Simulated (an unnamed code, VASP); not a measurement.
## One calculation of SnO2, two programs

```
Sn O
1.0
     0.00000    2.57165    2.57165
     2.57165    0.00000    2.57165
     2.57165    2.57165    0.00000
Sn O
1 2
Direct
  0.00000 0.00000 0.00000
  0.23597 0.23597 0.23597
  0.73597 0.73597 0.73597
```

Change from the starting cell: all O atoms moved +0.125 Å, as atom 2 towards its neighbour atom 1 (Sn) at 2.227 Å.

Alike in both runs: task single point; functional PBE; k mesh 16 × 16 × 16; occupations gaussian, width 0.15 eV; no spin polarisation.

|  | VASP | unnamed code |
| --- | --- | --- |
| version | VASP 6.6.1 | unnamed code |
| potentials or method | VASP PAW PBE potentials, release 64 (Sn_d, O) | scalar-relativistic, plane waves, PAW |
| plane-wave cutoff (eV) | 520 | 420 |
| valence electrons in the cell | 26 | 26 |

```csv
,VASP,unnamed code,unnamed code less VASP
gap on the k mesh at the Fermi level (eV),none,none,-
pressure (GPa),1.9,1.4,-0.53
"traceless stress, the component that is largest in VASP (GPa)",1.05,1.03,-0.019
rms of the force components (eV/Å),0.456,0.435,-0.0208
```

Atom by atom the forces differ by 0.021 eV/Å (rms over components). A gap of «none» marks a metal or a gap that the smearing closes.

Run times:

- unnamed code: 19 s of wall time on 1 thread of an Intel Xeon Platinum 8259CL (Skylake/Cascade Lake), started by `dft run input.yaml --threads 1 --pin off --max-ram 2560MiB --backend cpu --events-out ev --progress --plain --runs-dir out`.

Each run was timed once on a host shared with other jobs, which can slow it. A time includes anything else that the run computed. The unnamed code was a development build. These times show the scale of the cost.
